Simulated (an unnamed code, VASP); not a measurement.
Two plane-wave programs on EuS

```
Eu S
1.0
     0.00000    2.97850    2.97850
     5.95700    2.97850    2.97850
     5.95700    5.95700    0.00000
Eu S
2 2
Direct
  0.50000 0.50000 0.00000
  0.50000 0.50000 0.50000
  0.00000 0.00000 0.00000
  0.00000 0.00000 0.50000
```

Alike in both runs: task single point; functional PBEsol; k mesh 6 × 6 × 6; occupations gaussian, width 0.05 eV; collinear spin; Hubbard terms Eu f U = 8.0 eV.

|  | VASP | unnamed code |
| --- | --- | --- |
| version | VASP 6.6.1 | unnamed code |
| potentials or method | VASP PAW PBE potentials, release 64 (Eu, S) | scalar-relativistic, plane waves, PAW |
| plane-wave cutoff (eV) | 600 | 420 |
| valence electrons in the cell | 46 | 46 |

```tsv
	VASP	unnamed code	unnamed code less VASP
gap on the k mesh at the Fermi level (eV)	1.19	1.41	+0.223
least direct gap on the mesh (eV)	1.19	1.41	+0.223
pressure (GPa)	-1.1	-1.6	-0.51
net moment per atom (μB)	0.00	0.00	0.000
size of the moment on the site where the two differ most (μB)	6.75	6.87	+0.117
```

VASP's potentials were made for PBE, not for PBEsol. Site moments also hang on the region over which each program counts them. The programs project onto different local orbitals, so the same U acts differently, and such runs can settle in different states. The unnamed code's warnings: stress scf threshold loose.

Spin-orbit coupling is off throughout.

How long it took:

|  | VASP | unnamed code |
| --- | --- | --- |
| wall time | not given | 16 s |
| run on | 1 core | 4 threads |
| processor | Intel Xeon Platinum 8259CL (Skylake/Cascade Lake) | Arm Neoverse V2 |
| launch command | `mpirun -np 1 vasp_std > vasp.out` | `dft run input.yaml --threads 4 --pin off --max-ram 6144MiB --backend cpu --events-out ev --progress --plain --runs-dir out` |

Each run was timed once on a shared host, so it is rough. A run may also have computed things that aren't shown. The unnamed code was a development build. These times show the scale of the cost.
